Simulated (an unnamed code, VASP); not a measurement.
**One calculation of ZrH, two programs**

```xyz
4
Lattice="3.2428 0.0000 0.0000 0.0000 3.2428 0.0000 0.0000 0.0000 4.9480" Properties=species:S:1:pos:R:3 pbc="T T T"
Zr    0.0000    1.6214    0.0000
Zr    1.6214    0.0000    2.4740
H     0.0000    0.0000    3.7110
H     0.0000    0.0000    1.2370
```

Alike in both runs: task electric field gradients; functional PBEsol; k mesh 9 × 9 × 6; occupations fermi-dirac, width 0.02 eV; no spin polarisation.

|  | VASP | unnamed code |
| --- | --- | --- |
| version | VASP 6.6.1 | unnamed code |
| potentials or method | VASP PAW PBE potentials, release 64 (Zr_sv, H) | PAW with the unnamed code's default frozen-core files, scalar-relativistic |
| plane-wave cutoff (eV) | 520 | 420 |
| valence electrons in the cell | 26 | 26 |

```csv
,VASP,unnamed code,unnamed code less VASP
pressure (GPa),-2.5,-2.6,-0.04
"traceless stress, the component that is largest in VASP (GPa)",1.05,1.05,+0.002
size of Vzz on the site where it differs most (V/Å²),78.5,75.7,-2.78
```

VASP's potentials were made for PBE, not for PBEsol.

Time and hardware:

|  | VASP | unnamed code |
| --- | --- | --- |
| wall time | not given | 53 s |
| run on | 1 core | 1 thread |
| processor | AMD EPYC 9R14 (Zen 4) | Intel Xeon Platinum 8259CL (Skylake/Cascade Lake) |
| launch command | `mpirun -np 1 vasp_std > vasp.out` | `dft run input.yaml --threads 1 --pin off --max-ram 4096MiB --backend cpu --events-out ev --progress --plain --runs-dir out` |

Each time is that of a single run on a host shared with other jobs, which can slow it. A time includes anything else that the run computed. The unnamed code was a development build.
